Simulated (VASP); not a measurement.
# TiC (Fm-3m) in VASP: single point with PBEsol

Aim: the single point of TiC with PBEsol.

Program: VASP 6.6.1. These are calculated values, not measurements. Logs are shortened: lines on timing, memory, paths and dates and some standing lists are left out, and cuts for length are marked.

## Step 1: The cell of the first run

It takes space group Fm-3m (No. 225, cubic). Conventional cell: a = 4.293 Å, b = 4.293 Å, c = 4.293 Å, α = 90.00°, β = 90.00°, γ = 90.00°. Ti (site symmetry m-3m) has 6 C at 2.15 Å within 2.8 Å. Within 2.8 Å of C (site symmetry m-3m) lie 6 Ti at 2.15 Å.

## Step 2: Single point, PBEsol

INCAR

```
  ALGO = Normal
  EDIFF = 1E-6
  ENCUT = 600
  GGA = PS
  GGA_COMPAT = False
  ISIF = 2
  ISMEAR = 0
  ISYM = 0
  LASPH = True
  LCHARG = False
  LREAL = False
  LWAVE = False
  NBANDS = 15
  NELM = 120
  PREC = Accurate
  SIGMA = 0.1
```

KPOINTS

```
k-points
0
Gamma
  12 12 14
```

POSCAR

```
TiC
1.0
    3.0358717253      0.0000000000      0.0000000000
   -1.5179358626      2.6291420367      0.0000000000
    1.5179358626      0.8763806789      2.4787788838
Ti C
1 1
Direct
    0.0000000000      0.0000000000      0.0000000000
    0.0000000000      0.5000000000      0.5000000000
```

Potentials or basis: VASP PAW PBE potentials, release 64 (Ti_sv, C).

Command:

```
> cat potpaw_PBE.64/Ti_sv/POTCAR potpaw_PBE.64/C/POTCAR > POTCAR
> mpirun -np 1 vasp_std > vasp.out
```

OUTCAR:

```text
EDIFF = 1E-6
   ENCUT = 600
   GGA = PS
   ISIF = 2
   ISMEAR = 0
   ISYM = 0
   LASPH = True
   LREAL = False
   NELM = 120
   PREC = Accurate

 ion  position               nearest neighbor table
   1  0.000  0.000  0.000-   2 2.15   2 2.15   2 2.15   2 2.15   2 2.15   2 2.15
   2  0.000  0.500  0.500-   1 2.15   1 2.15   1 2.15   1 2.15   1 2.15   1 2.15

IMPORTANT INFORMATION: All symmetrisations will be switched off!
NOSYMM: (Re-)initialisation of all symmetry stuff for point group C_1.

----------------------------------------------------------------------------------------

                                     Primitive cell

  volume of cell :      19.7850

  direct lattice vectors                    reciprocal lattice vectors
     3.035871725  0.000000000  0.000000000     0.329394681  0.190176108 -0.268949631
    -1.517935863  2.629142037  0.000000000     0.000000000  0.380352216 -0.134474816
     1.517935863  0.876380679  2.478778884     0.000000000  0.000000000  0.403424447

  length of vectors
     3.035871725  3.035871725  3.035871725     0.465834426  0.403424447  0.403424447

  position of ions in fractional coordinates (direct lattice)
     0.000000000  0.000000000  0.000000000
     0.000000000  0.500000000  0.500000000

  ion indices of the primitive-cell ions
   primitive index   ion index
                 1           1
                 2           2

----------------------------------------------------------------------------------------

 KPOINTS: k-points

Automatic generation of k-mesh.
 Grid dimensions read from file:
 generate k-points for:   12   12   14

 Generating k-lattice:

  Cartesian coordinates                     Fractional coordinates (reciprocal lattice)
     0.027449557  0.015848009 -0.022412469     0.083333333 -0.000000000  0.000000000
     0.000000000  0.031696018 -0.011206235     0.000000000  0.083333333  0.000000000
     0.000000000  0.000000000  0.028816032     0.000000000  0.000000000  0.071428571

  Length of vectors
     0.038819535  0.033618704  0.028816032

  Shift w.r.t. Gamma in fractional coordinates (k-lattice)
     0.000000000  0.000000000  0.000000000

 -----------------------------------------------------------------------------
|                                                                             |
|           W    W    AA    RRRRR   N    N  II  N    N   GGGG   !!!           |
|           W    W   A  A   R    R  NN   N  II  NN   N  G    G  !!!           |
|           W    W  A    A  R    R  N N  N  II  N N  N  G       !!!           |
|           W WW W  AAAAAA  RRRRR   N  N N  II  N  N N  G  GGG   !            |
|           WW  WW  A    A  R   R   N   NN  II  N   NN  G    G                |
|           W    W  A    A  R    R  N    N  II  N    N   GGGG   !!!           |
|                                                                             |
|     Your reciprocal lattice and k-lattice belong to different lattice       |
|     classes:                                                                |
|                                                                             |
|        The reciprocal lattice is body-centered cubic,                       |
|        whereas your k-lattice is base-centered monoclinic.                  |
|                                                                             |
|     Results are often still useful ...                                      |
|                                                                             |
 -----------------------------------------------------------------------------

 WARNING: IBZKPT: internal override: KBLOWUP is changed to .FALSE.
      ... skipping the blow-up phase ...

 Subroutine IBZKPT returns following result:
 ===========================================

 Found   1012 irreducible k-points:

 Following reciprocal coordinates:
            Coordinates               Weight
  0.000000  0.000000  0.000000      1.000000
  0.083333 -0.000000 -0.000000      2.000000
  0.166667  0.000000  0.000000      2.000000
  0.250000  0.000000  0.000000      2.000000
  0.333333 -0.000000 -0.000000      2.000000
  0.416667 -0.000000  0.000000      2.000000
[... 16 lines left out ...]
  0.250000  0.166667  0.000000      2.000000
  0.333333  0.166667 -0.000000      2.000000
 [... further k-points ...]
   k-points           NKPTS =   1012   k-points in BZ     NKDIM =   1012   number of bands    NBANDS=     15
   number of dos      NEDOS =    301   number of ions     NIONS =      2
   total plane-waves  NPLWV =  13824
   dimension x,y,z NGX =    24 NGY =   24 NGZ =   24
   dimension x,y,z NGXF=    48 NGYF=   48 NGZF=   48
   ions per type =               1   1
   NGX,Y,Z   is equivalent  to a cutoff of  13.14, 13.14, 13.14 a.u.
   NGXF,Y,Z  is equivalent  to a cutoff of  26.29, 26.29, 26.29 a.u.
 SYSTEM =  unknown system
   PREC   = accura    normal or accurate (medium, high low for compatibility)
   ISTART =      0    job   : 0-new  1-cont  2-samecut
   ICHARG =      2    charge: 1-file 2-atom 10-const
   ISPIN  =      1    spin polarized calculation?
   LNONCOLLINEAR =      F non collinear calculations
   LSORBIT =      F    spin-orbit coupling
   LASPH  =      T    aspherical Exc in radial PAW
   ENCUT  =  600.0 eV  44.10 Ry    6.64 a.u.   6.06  6.06  6.06*2*pi/ulx,y,z
   NELM   =    120;   NELMIN=  2; NELMDL= -5     # of ELM steps
   EDIFF  = 0.1E-05   stopping-criterion for ELM
   LREAL  =      F    real-space projection
   EDIFFG = 0.1E-04   stopping-criterion for IOM
   NSW    =      0    number of steps for IOM
   IBRION =     -1    ionic relax: 0-MD 1-quasi-New 2-CG
   NFREE  =      0    steps in history (QN), initial steepest desc. (CG)
   ISIF   =      2    stress and relaxation
   ISYM   =      0    0-nonsym 1-usesym 2-fastsym
   POTIM  = 0.5000    time-step for ionic-motion
   TEBEG  =    0.0;   TEEND  =   0.0 temperature during run
   PSTRESS=    0.0 pullay stress
   NELECT =      16.0000    total number of electrons
   NUPDOWN=      -1.0000    fix difference up-down
   EMIN   =  10.00;   EMAX   =-10.00  energy-range for DOS
   EFERMI =   0.00;   METHOD = LEGACY
   ISMEAR =     0;   SIGMA  =   0.10  broadening in eV -4-tet -1-fermi 0-gaus
   EFERMI_NEDOS =   21; number of points for ismear=-14 and -15
   IALGO  =     38    algorithm
   IMIX   =      4    mixing-type and parameters
     AMIX     =   0.40;   BMIX     =  1.00
     AMIX_MAG =   1.60;   BMIX_MAG =  1.00
  volume/ion in A,a.u.               =       9.89        66.76
  Fermi-wavevector in a.u.,A,eV,Ry     =   1.525234  2.882274 31.651750  2.326338
  Thomas-Fermi vector in A             =   2.633432
   LORBIT       =      0    0 simple, 1 ext, 2 COOP (PROOUT), +10 PAW based schemes
   GGA     = PS    functional components
   LHFCALC =     F    Hartree Fock is set to
   AEXX    =    0.0000 exact exchange contribution
   IVDW    =     0    specifies the selected vdW correction
   LEPSILON=     F    determine dielectric tensor
   LRPA    =     F    only Hartree local field effects (RPA)
 non-spin polarized calculation
 Gauss-broadening in eV      SIGMA  =   0.10
  energy-cutoff  :      600.00
  volume of cell :       19.78
 maximum number of plane-waves:       684
   NGX = 13   NGY = 13   NGZ = 13

 number of electron      16.0000003 magnetization

 Free energy of the ion-electron system (eV)
  ---------------------------------------------------
  ext. energy  EPLUGINS =         0.00000000
  ---------------------------------------------------
  free energy    TOTEN  =       -19.80394981 eV

  energy without entropy =      -19.80292661  energy(sigma->0) =      -19.80343821

 E-fermi :   9.6235     XC(G=0): -12.9978

 val. band max:        9.6202197683   @ k =   0.0833  -0.0000   0.0714
 cond. band min:       9.6335220799   @ k =  -0.2500   0.0000   0.0714
 fundamental gap:      0.0133023116
 Fermi energy:         9.6235346671

 k-point     1 :       0.0000    0.0000    0.0000
  band No.  band energies     occupation
      1     -46.6393      2.00000
      2     -22.7521      2.00000
      3     -22.7516      2.00000
      4     -22.7512      2.00000
      5      -2.8747      2.00000
      6      10.2865      0.00000
      7      10.2866      0.00000
      8      10.2869      0.00000
      9      11.3537      0.00000
     10      11.3539      0.00000
     11      11.3541      0.00000
     12      11.3965      0.00000
     13      11.3969      0.00000
     14      20.4863      0.00000
     15      23.6473      0.00000

 k-point     2 :       0.0833   -0.0000   -0.0000
  band No.  band energies     occupation
      1     -46.6318      2.00000
      2     -22.7882      2.00000
      3     -22.7643      2.00000
      4     -22.7640      2.00000
      5      -2.6604      2.00000
      6       9.2650      2.00000
      7       9.8558      0.00102
      8       9.8558      0.00102
      9      10.0798      0.00000
     10      11.4619      0.00000
     11      11.9697      0.00000
     12      11.9698      0.00000
     13      13.3901      0.00000
     14      20.8719      0.00000
     15      23.7909      0.00000

 k-point     3 :       0.1667    0.0000    0.0000
  band No.  band energies     occupation
      1     -46.6113      2.00000
      2     -22.8845      2.00000
      3     -22.7989      2.00000
      4     -22.7985      2.00000
      5      -2.0806      2.00000
      6       7.4101      2.00000
      7       9.3905      1.99902
      8       9.3905      1.99902
      9       9.5582      1.64437
     10      11.6429      0.00000
     11      12.8862      0.00000
     12      12.8863      0.00000
     13      14.9692      0.00000
     14      21.9131      0.00000
     15      24.1029      0.00000
[... 343 lines left out ...]
 k-point    23 :       0.2500    0.1667    0.0000
  band No.  band energies     occupation
      1     -46.5518      2.00000
      2     -23.1591      2.00000
      3     -22.9075      2.00000
      4     -22.8765      2.00000
      5      -0.4356      2.00000
      6       5.4564      2.00000
      7       7.2513      2.00000
      8       8.2840      2.00000
      9      10.3824      0.00000
     10      12.7578      0.00000
     11      13.6011      0.00000
     12      14.4819      0.00000
     13      16.6495      0.00000
     14      22.5868      0.00000
     15      24.1232      0.00000

 k-point    24 :       0.3333    0.1667   -0.0000
  band No.  band energies     occupation
      1     -46.5339      2.00000
      2     -23.1945      2.00000
      3     -22.9749      2.00000
      4     -22.9065      2.00000
      5      -0.2734      2.00000
      6       5.8069      2.00000
      7       7.0251      2.00000
      8       8.4435      2.00000
      9      10.3716      0.00000
     10      13.0195      0.00000
     11      13.4837      0.00000
     12      14.1693      0.00000
     13      16.0378      0.00000
     14      22.6111      0.00000
     15      23.9416      0.00000

 [... further k-points ...]
[... 5 lines left out ...]
  --------------------------------------------------------------------------------------
  -------------------------------------------------------------------------------------
  Total        0.0157425      0.0155980      0.0249699      0.0001175     -0.0028423     -0.0049229
  in kB        1.2748230      1.2631189      2.0220537      0.0095144     -0.2301646     -0.3986582
  external PRESSURE =       1.5199985 kB  Pullay stress =       0.0000000 kB

 VOLUME and BASIS-vectors are now :
 -----------------------------------------------------------------------------
  energy-cutoff  :      600.00
  volume of cell :       19.78
      direct lattice vectors                 reciprocal lattice vectors
     3.035871725  0.000000000  0.000000000     0.329394681  0.190176108 -0.268949631
    -1.517935863  2.629142037  0.000000000     0.000000000  0.380352216 -0.134474816
     1.517935863  0.876380679  2.478778884     0.000000000  0.000000000  0.403424447

 POSITION                                       TOTAL-FORCE (eV/Angst)
 -----------------------------------------------------------------------------------
      0.00000      0.00000      0.00000         0.000000     -0.000000      0.000000
      0.00000      1.75276      1.23939        -0.000000      0.000000     -0.000000
 -----------------------------------------------------------------------------------
    total drift:                                0.000000     -0.000000      0.000000

  FREE ENERGIE OF THE ION-ELECTRON SYSTEM (eV)
  ---------------------------------------------------
  free  energy   TOTEN  =       -19.8039498119 eV

  energy  without entropy=      -19.8029266072  energy(sigma->0) =      -19.80343821
```

Wall time 7.5 min (1 thread of Intel Xeon 8259CL, shared host); peak memory 0.46 GiB.

What came out:

```
Free energy            : -19.8039 eV
Pressure               : 0.2 GPa
Band gap on the k mesh : zero (bands 8 and 9 overlap by 1.08 eV)
```

Caveat: the PAW data sets were made with another functional, which shifts forces and pressure a little.
